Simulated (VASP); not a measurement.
# Al24SiCl2 in VASP: single point with PBE

Aim: the single point of Al24SiCl2 with PBE.

Everything below comes from runs of VASP 6.6.1. Logs are shortened: lines on timing, memory, paths and dates and some standing lists are left out, and cuts for length are marked.

## 1. The cell of the first run

The cell holds a slab with vacuum, 27 atoms: a = 5.728 Å, b = 8.591 Å, c = 18.075 Å, α = 90.00°, β = 90.00°, γ = 90.00°.

## 2. Single point, PBE

File INCAR:

```
SYSTEM = Al24SiCl2
ALGO     = Normal         ! electronic algorithm
EDIFF    = 1E-6           ! SCF threshold, eV
ENCUT    = 520            ! plane-wave cutoff, eV
GGA      = PE             ! functional
ISIF     = 2              ! what is computed and relaxed
ISMEAR   = 0              ! smearing method
LASPH    = .True.         ! aspherical terms in the spheres
LCHARG   = .True.         ! write CHGCAR
LELF     = .True.         ! ELF
LREAL    = Auto         
LVHAR    = .True.       
LWAVE    = .False.        ! write WAVECAR
NBANDS   = 64             ! bands
NELM     = 100            ! most SCF steps
PREC     = Accurate       ! precision mode
SIGMA    = 0.1            ! smearing width, eV
```

File KPOINTS:

```
k-points
0
Gamma
  3 2 1
  0 0 0
```

File POSCAR:

```
Al24SiCl2
1.0
    5.7275650000      0.0000000000      0.0000000000
    0.0000000000      8.5913470000      0.0000000000
    0.0000000000      0.0000000000     18.0750000000
Al Si Cl
24 1 2
Direct
    0.2499999564      0.1666666473      0.0553250346
    0.7500000436      0.1666666473      0.0553250346
    0.2499999564      0.5000000582      0.0553250346
    0.7500000436      0.5000000582      0.0553250346
    0.2499999564      0.8333333527      0.0553250346
    0.7500000436      0.8333333527      0.0553250346
    0.0032581036      0.0013263345      0.1667302905
    0.4973916490      0.0014131661      0.1668627939
    0.0030973023      0.3316305348      0.1667157953
    0.4973148275      0.3315499886      0.1668494606
    0.0048633232      0.6664482298      0.1658651176
    0.4947970036      0.6665114330      0.1660621300
    0.2487737808      0.1661135326      0.2835675242
    0.7494155021      0.1662695035      0.2816019917
    0.2486777540      0.5035595699      0.2858346888
    0.7493591081      0.5026543568      0.2752594744
    0.2489832939      0.8283980382      0.2858338589
    0.7496471886      0.8297225103      0.2752238451
   -0.0108973010     -0.0021379651      0.3893401936
    0.5086617088     -0.0014718297      0.3888716459
   -0.0111548276      0.3339524058      0.3894421024
    0.5081356563      0.3335482783      0.3890213555
   -0.0140736945      0.6658221348      0.3935249239
    0.5145336631      0.6659677464      0.3928982573
    0.2488698077      0.1656313032      0.4726835961
    0.2540762087      0.6660027816      0.4962754080
    0.2502131359      0.1651214879      0.5883926971
```

Potentials or basis: VASP PAW PBE potentials, release 64 (Al, Si, Cl).

Command:

```bash
cat potpaw_PBE.64/Al/POTCAR potpaw_PBE.64/Si/POTCAR potpaw_PBE.64/Cl/POTCAR > POTCAR
mpirun -np 1 vasp_std > vasp.out
```

OUTCAR:

```text
SYSTEM = Al24SiCl2
   EDIFF = 1E-6
   ENCUT = 520
   GGA = PE
   ISIF = 2
   ISMEAR = 0
   LASPH = .True.
   LREAL = Auto
   NELM = 100
   PREC = Accurate

 ion  position               nearest neighbor table
   1  0.250  0.167  0.055-   9 2.84   7 2.84  10 2.84   8 2.84   2 2.86   5 2.86   2 2.86   3 2.86

   2  0.750  0.167  0.055-   9 2.86  10 2.86   8 2.86   7 2.86   1 2.86   6 2.86   1 2.86   4 2.86

   3  0.250  0.500  0.055-  11 2.83  12 2.83   9 2.85  10 2.86   5 2.86   4 2.86   4 2.86   1 2.86

   4  0.750  0.500  0.055-  11 2.86  12 2.86   6 2.86   3 2.86   3 2.86   2 2.86   9 2.87  10 2.87

   5  0.250  0.833  0.055-  11 2.83  12 2.83   7 2.85   8 2.86   3 2.86   6 2.86   1 2.86   6 2.86

   6  0.750  0.833  0.055-  11 2.86  12 2.86   4 2.86   5 2.86   2 2.86   5 2.86   7 2.87   8 2.87
[... 19 lines left out ...]
  16  0.749  0.503  0.275-  18 2.81  12 2.83  11 2.83  10 2.84   9 2.85  15 2.87  21 2.87  22 2.87
                            15 2.87  24 2.88  14 2.89  23 2.89
  17  0.249  0.828  0.286-  15 2.79  20 2.80  19 2.80  24 2.83  23 2.83  18 2.87  18 2.87  13 2.90
                            11 2.93  12 2.93   7 2.97   8 2.98
  18  0.750  0.830  0.275-  16 2.81  12 2.83  11 2.83   8 2.85   7 2.85  17 2.87  19 2.87  20 2.87
                            17 2.87  24 2.88  14 2.89  23 2.90
  19  0.989  0.998  0.389-  25 2.56  20 2.75  14 2.79  17 2.80  13 2.82  23 2.85  18 2.87  21 2.89
                            20 2.98
  20  0.509  0.999  0.389-  25 2.56  19 2.75  14 2.78  17 2.80  13 2.81  24 2.86  18 2.87  22 2.88
                            19 2.98
  21  0.989  0.334  0.389-  25 2.56  22 2.75  14 2.78  15 2.80  13 2.82  23 2.85  16 2.87  19 2.89
                            22 2.97
  22  0.508  0.334  0.389-  25 2.56  21 2.75  14 2.78  15 2.80  13 2.81  24 2.86  16 2.87  20 2.88
                            21 2.97
  23  0.986  0.666  0.394-  26 2.41  24 2.70  15 2.83  17 2.83  21 2.85  19 2.85  16 2.89  18 2.90
                            24 3.03
  24  0.515  0.666  0.393-  26 2.39  23 2.70  17 2.83  15 2.83  22 2.86  20 2.86  16 2.88  18 2.88
                            23 3.03
  25  0.249  0.166  0.473-  27 2.09  19 2.56  20 2.56  22 2.56  21 2.56
  26  0.254  0.666  0.496-  24 2.39  23 2.41
  27  0.250  0.165  0.588-  25 2.09

  LATTYP: Found a simple orthorhombic cell.
 ALAT       =     5.7275650000
 B/A-ratio  =     1.4999999127
 C/A-ratio  =     3.1557913354

  Lattice vectors:

 A1 = (   5.7275650000,   0.0000000000,   0.0000000000)
 A2 = (   0.0000000000,   8.5913470000,   0.0000000000)
 A3 = (   0.0000000000,   0.0000000000,  18.0750000000)

Analysis of symmetry for initial positions (statically):
=====================================================================
 Subroutine PRICEL returns:
 Original cell was already a primitive cell.

 Routine SETGRP: Setting up the symmetry group for a
 simple orthorhombic supercell.

 Subroutine GETGRP returns: Found  1 space group operations
 (whereof  1 operations were pure point group operations)
 out of a pool of  8 trial point group operations.

The static configuration has the point symmetry C_1 .

Analysis of symmetry for dynamics (positions and initial velocities):
=====================================================================
 Subroutine PRICEL returns:
 Original cell was already a primitive cell.

 Routine SETGRP: Setting up the symmetry group for a
 simple orthorhombic supercell.

 Subroutine GETGRP returns: Found  1 space group operations
 (whereof  1 operations were pure point group operations)
 out of a pool of  8 trial point group operations.

The dynamic configuration has the point symmetry C_1 .

 Subroutine INISYM returns: Found  1 space group operations
 (whereof  1 operations are pure point group operations),
 and found     1 'primitive' translations

----------------------------------------------------------------------------------------

                                     Primitive cell

  volume of cell :     889.4255

  direct lattice vectors                    reciprocal lattice vectors
     5.727565000  0.000000000  0.000000000     0.174594265  0.000000000  0.000000000
     0.000000000  8.591347000  0.000000000     0.000000000  0.116396183  0.000000000
     0.000000000  0.000000000 18.075000000     0.000000000  0.000000000  0.055325035

  length of vectors
     5.727565000  8.591347000 18.075000000     0.174594265  0.116396183  0.055325035

  position of ions in fractional coordinates (direct lattice)
     0.249999956  0.166666647  0.055325035
     0.750000044  0.166666647  0.055325035
     0.249999956  0.500000058  0.055325035
     0.750000044  0.500000058  0.055325035
     0.249999956  0.833333353  0.055325035
     0.750000044  0.833333353  0.055325035
[... 19 lines left out ...]
     0.254076209  0.666002782  0.496275408
     0.250213136  0.165121488  0.588392697

  ion indices of the primitive-cell ions
   primitive index   ion index
                 1           1
                 2           2
                 3           3
                 4           4
                 5           5
                 6           6
[... 19 lines left out ...]
                26          26
                27          27

----------------------------------------------------------------------------------------

 KPOINTS: k-points

Automatic generation of k-mesh.
 Grid dimensions read from file:
 generate k-points for:    3    2    1

 Generating k-lattice:

  Cartesian coordinates                     Fractional coordinates (reciprocal lattice)
     0.058198088  0.000000000  0.000000000     0.333333333  0.000000000  0.000000000
     0.000000000  0.058198092  0.000000000     0.000000000  0.500000000  0.000000000
     0.000000000  0.000000000  0.055325035     0.000000000  0.000000000  1.000000000

  Length of vectors
     0.058198088  0.058198092  0.055325035

  Shift w.r.t. Gamma in fractional coordinates (k-lattice)
     0.000000000  0.000000000  0.000000000

 Subroutine IBZKPT returns following result:
 ===========================================

 Found      4 irreducible k-points:

 Following reciprocal coordinates:
            Coordinates               Weight
  0.000000  0.000000  0.000000      1.000000
  0.333333  0.000000  0.000000      2.000000
  0.000000  0.500000  0.000000      1.000000
  0.333333  0.500000  0.000000      2.000000
   k-points           NKPTS =      4   k-points in BZ     NKDIM =      4   number of bands    NBANDS=     64
   number of dos      NEDOS =    301   number of ions     NIONS =     27
   total plane-waves  NPLWV = 430080
   dimension x,y,z NGX =    48 NGY =   64 NGZ =  140
   dimension x,y,z NGXF=    96 NGYF=  128 NGZF=  280
   ions per type =              24   1   2
   NGX,Y,Z   is equivalent  to a cutoff of  13.93, 12.38, 12.88 a.u.
   NGXF,Y,Z  is equivalent  to a cutoff of  27.86, 24.77, 25.75 a.u.
 SYSTEM =  Al24SiCl2
   PREC   = accura    normal or accurate (medium, high low for compatibility)
   ISTART =      0    job   : 0-new  1-cont  2-samecut
   ICHARG =      2    charge: 1-file 2-atom 10-const
   ISPIN  =      1    spin polarized calculation?
   LNONCOLLINEAR =      F non collinear calculations
   LSORBIT =      F    spin-orbit coupling
   LASPH  =      T    aspherical Exc in radial PAW
   ENCUT  =  520.0 eV  38.22 Ry    6.18 a.u.  10.65 15.97 33.61*2*pi/ulx,y,z
   NELM   =    100;   NELMIN=  2; NELMDL= -5     # of ELM steps
   EDIFF  = 0.1E-05   stopping-criterion for ELM
   LREAL  =      T    real-space projection
   EDIFFG = 0.1E-04   stopping-criterion for IOM
   NSW    =      0    number of steps for IOM
   IBRION =     -1    ionic relax: 0-MD 1-quasi-New 2-CG
   NFREE  =      0    steps in history (QN), initial steepest desc. (CG)
   ISIF   =      2    stress and relaxation
   ISYM   =      2    0-nonsym 1-usesym 2-fastsym
   POTIM  = 0.5000    time-step for ionic-motion
   TEBEG  =    0.0;   TEEND  =   0.0 temperature during run
   PSTRESS=    0.0 pullay stress
   NELECT =      90.0000    total number of electrons
   NUPDOWN=      -1.0000    fix difference up-down
   EMIN   =  10.00;   EMAX   =-10.00  energy-range for DOS
   EFERMI =   0.00;   METHOD = LEGACY
   ISMEAR =     0;   SIGMA  =   0.10  broadening in eV -4-tet -1-fermi 0-gaus
   EFERMI_NEDOS =   21; number of points for ismear=-14 and -15
   IALGO  =     38    algorithm
   IMIX   =      4    mixing-type and parameters
     AMIX     =   0.40;   BMIX     =  1.00
     AMIX_MAG =   1.60;   BMIX_MAG =  1.00
  volume/ion in A,a.u.               =      32.94       222.30
  Fermi-wavevector in a.u.,A,eV,Ry     =   0.762873  1.441622  7.918262  0.581976
  Thomas-Fermi vector in A             =   1.862431
   LORBIT       =      0    0 simple, 1 ext, 2 COOP (PROOUT), +10 PAW based schemes
   GGA     = PE    functional components
   LHFCALC =     F    Hartree Fock is set to
   AEXX    =    0.0000 exact exchange contribution
   IVDW    =     0    specifies the selected vdW correction
   LEPSILON=     F    determine dielectric tensor
   LRPA    =     F    only Hartree local field effects (RPA)
 non-spin polarized calculation
 Gauss-broadening in eV      SIGMA  =   0.10
  energy-cutoff  :      520.00
  volume of cell :      889.43
 maximum number of plane-waves:     23956
 NGX is ok and might be reduce to    42

 number of electron      90.0000000 magnetization

 Free energy of the ion-electron system (eV)
  ---------------------------------------------------
  ext. energy  EPLUGINS =         0.00000000
  ---------------------------------------------------
  free energy    TOTEN  =       -97.56990747 eV

  energy without entropy =      -97.53449513  energy(sigma->0) =      -97.55220130

 E-fermi :   1.6945     XC(G=0):  -6.2453

 val. band max:        1.5839394726   @ k =   0.3333   0.0000   0.0000
 cond. band min:       1.6986557273   @ k =   0.3333   0.5000   0.0000
 fundamental gap:      0.1147162547
 Fermi energy:         1.6944799295

 k-point     1 :       0.0000    0.0000    0.0000
  band No.  band energies     occupation
      1     -14.6814      2.00000
      2     -14.4046      2.00000
      3      -8.9280      2.00000
      4      -7.9169      2.00000
      5      -7.0847      2.00000
      6      -6.8609      2.00000
[... 229 lines left out ...]
     56       3.9781      0.00000
     57       3.9955      0.00000
 [bands above 57 left out]

------------------------ aborting loop because EDIFF is reached ----------------------------------------

  FORCE on cell =-STRESS in cart. coord.  units (eV):
  Direction    XX          YY          ZZ          XY          YZ          ZX
  --------------------------------------------------------------------------------------
  -------------------------------------------------------------------------------------
  Total       -6.9896339     -9.9047562     -0.1545036      0.0050853      0.0522123     -0.0118169
  in kB      -12.5908607    -17.8420511     -0.2783169      0.0091605      0.0940532     -0.0212865
  external PRESSURE =     -10.2370763 kB  Pullay stress =       0.0000000 kB

 VOLUME and BASIS-vectors are now :
 -----------------------------------------------------------------------------
  energy-cutoff  :      520.00
  volume of cell :      889.43
      direct lattice vectors                 reciprocal lattice vectors
     5.727565000  0.000000000  0.000000000     0.174594265  0.000000000  0.000000000
     0.000000000  8.591347000  0.000000000     0.000000000  0.116396183  0.000000000
     0.000000000  0.000000000 18.075000000     0.000000000  0.000000000  0.055325035

 POSITION                                       TOTAL-FORCE (eV/Angst)
 -----------------------------------------------------------------------------------
      1.43189      1.43189      1.00000         0.004259      0.004041     -0.028800
      4.29567      1.43189      1.00000        -0.001129      0.002134      0.088817
      1.43189      4.29567      1.00000         0.007440     -0.001140      0.003814
      4.29567      4.29567      1.00000        -0.006632     -0.016318     -0.037617
      1.43189      7.15946      1.00000         0.007345     -0.006474      0.001471
      4.29567      7.15946      1.00000        -0.006123      0.008157     -0.038414
[... 19 lines left out ...]
      1.45524      5.72186      8.97018        -0.011502     -0.000511     -0.001958
      1.43311      1.41862     10.63520        -0.001640     -0.000295     -0.043568
 -----------------------------------------------------------------------------------
    total drift:                                0.001984      0.008495     -0.006181

  FREE ENERGIE OF THE ION-ELECTRON SYSTEM (eV)
  ---------------------------------------------------
  free  energy   TOTEN  =       -97.5699074666 eV

  energy  without entropy=      -97.5344951314  energy(sigma->0) =      -97.55220130
```

It took 7.9 min on 1 thread of Intel Xeon Platinum 8488C (Sapphire Rapids), shared host; peak memory 0.86 GiB.

Results:

```yaml
Free_energy: -97.5699 eV
Largest_force: 0.089 eV/Å
Band_gap_on_the_k_mesh: zero (bands 45 and 46 overlap by 0.37 eV)
```

Forces in eV/Å, atoms in the order of the input:
```
Al   0.004  0.004 -0.029
Al  -0.001  0.002  0.089
Al   0.007 -0.001  0.004
Al  -0.007 -0.016 -0.038
Al   0.007 -0.006  0.001
Al  -0.006  0.008 -0.038
Al  -0.006  0.001  0.001
Al  -0.004  0.000 -0.004
Al  -0.004 -0.002  0.003
Al  -0.004 -0.002 -0.003
Al  -0.002  0.003  0.006
Al   0.000  0.001 -0.003
Al   0.003  0.002 -0.003
Al   0.002 -0.001  0.002
Al   0.004  0.001  0.003
Al   0.004 -0.001 -0.001
Al   0.003 -0.001  0.002
Al   0.003  0.002 -0.001
Al   0.000  0.001 -0.004
Al   0.000 -0.003  0.009
Al   0.000 -0.003 -0.003
Al   0.003 -0.004  0.003
Al   0.006  0.005  0.001
Al  -0.001  0.005  0.005
Si   0.002  0.004  0.042
Cl  -0.012 -0.001 -0.002
Cl  -0.002  0.000 -0.044
```

Caveat: the k points lie up to 0.37 Å⁻¹ apart; there is no dipole correction, which matters where the two faces differ.

The gap in the log of VASP goes by the Fermi energy; the results here count the filled bands.